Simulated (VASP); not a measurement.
A run of VASP 6.6.1 is set up as follows.

The input INCAR:

```
SYSTEM = MgSe
  ALGO = Normal
  EDIFF = 1E-6
  ENCUT = 600
  GGA = PE
  GGA_COMPAT = .FALSE.
  ISIF = 2
  ISMEAR = 0
  LASPH = .TRUE.
  LCHARG = .FALSE.
  LREAL = .FALSE.
  LWAVE = .FALSE.
  NBANDS = 11
  NELM = 120
  PREC = Accurate
  SIGMA = 0.1
```

KPOINTS

```
k-points
0
G
  4 2 3
  0 0 0
```

POSCAR

```
MgSe
1.0
    0.0000000000      2.9689276942      2.9689276942
    2.9689276942      0.0000000000      2.9689276942
    2.9689276942      2.9689276942      0.0000000000
Mg Se
1 1
Direct
   -0.0184153610     -0.0445368598      0.0761441489
    0.1284130630      0.3789312631      0.2719163212
```

Potentials or basis: VASP PAW PBE potentials, release 64 (Mg, Se).

Run with:

```bash
$ cat potpaw_PBE.64/Mg/POTCAR potpaw_PBE.64/Se/POTCAR > POTCAR
$ mpirun -np 1 vasp_std > vasp.out
```

Problem. Predict the pressure.

Solution. 14.6 GPa.

Problem. Estimate the largest force.

Solution. 9.177 eV/Å.

Problem. Predict the band gap on the k mesh.

Solution. 2.16 eV, direct.

Forces in eV/Å, atoms in the order of the input:
```
Mg   5.226 -4.880  5.753
Se  -5.226  4.880 -5.753
```

Caveat: the k points lie up to 0.92 Å⁻¹ apart; forces of over 1 eV/Å act on the atoms, so gaps and moduli don't describe the material at rest. A hybrid or GW would open this gap; PBE tends to underestimate it.

The PBE single point behind this (2 atoms in its input) took 24 s of wall time on one MPI rank of Intel Xeon 8259CL. The host was shared with other jobs, which can slow a run.
